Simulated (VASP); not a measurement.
The system is TcPt3.

```xyz
4
Lattice="3.9025 0.0000 0.0000 0.0000 3.9025 0.0000 0.0000 0.0000 3.9025" Properties=species:S:1:pos:R:3 pbc="T T T"
Tc    0.0000    0.0000    0.0000
Pt    0.0000    1.9512    1.9512
Pt    1.9512    0.0000    1.9512
Pt    1.9512    1.9512    0.0000
```

| Quantity | Value |
| --- | --- |
| Program | VASP 6.6.1 |
| Task | relaxation of volume and atoms at fixed shape |
| Functional | LDA |
| Potentials or basis | VASP PAW LDA potentials, release 64 (Tc_pv, Pt) |
| Cutoff | 600 eV |
| k mesh | 6 × 6 × 6 |
| Occupations | fermi-dirac, width 0.05 eV |
| Spin | no spin polarisation |

At the start: pressure -7.5 GPa; volume 14.86 Å³/atom.

How do energy, volume and symmetry change on relaxing?

Over 4 steps the energy falls by 8.8 meV/atom and the volume is 14.49 Å³/atom (-2.5 %); space group Pm-3m (No. 221, to 0.1 Å) before and after.

Step by step:
| step | energy change (eV) | largest force (eV/Å) | pressure (GPa) | volume (Å³) |
| --- | --- | --- | --- | --- |
| 1 | 0.0000 | 0.0000 | -7.52 | 59.43 |
| 2 | 0.3423 | 0.0000 | 30.26 | 53.64 |
| 3 | -0.0354 | 0.0000 | -0.26 | 58.01 |
| 4 | -0.0354 | 0.0000 | -0.04 | 57.97 |

Final structure:
```cif
data_structure
_symmetry_space_group_name_H-M 'P 1'
_symmetry_Int_Tables_number 1
_cell_length_a 3.8702
_cell_length_b 3.8702
_cell_length_c 3.8702
_cell_angle_alpha 90.000
_cell_angle_beta 90.000
_cell_angle_gamma 90.000
_cell_volume 57.97
loop_
_atom_site_label
_atom_site_type_symbol
_atom_site_fract_x
_atom_site_fract_y
_atom_site_fract_z
_atom_site_occupancy
Tc1 Tc 0.00000 0.00000 0.00000 1
Pt1 Pt 0.00000 0.50000 0.50000 1
Pt2 Pt 0.50000 0.00000 0.50000 1
Pt3 Pt 0.50000 0.50000 0.00000 1
```

Run time: the LDA cell relaxation behind this (4 atoms in its input) took 38 s of wall time on one MPI rank of Intel Xeon 6975P-C (Granite Rapids). The command was `mpirun -np 1 vasp_std > vasp.out`. The host was shared with other jobs.
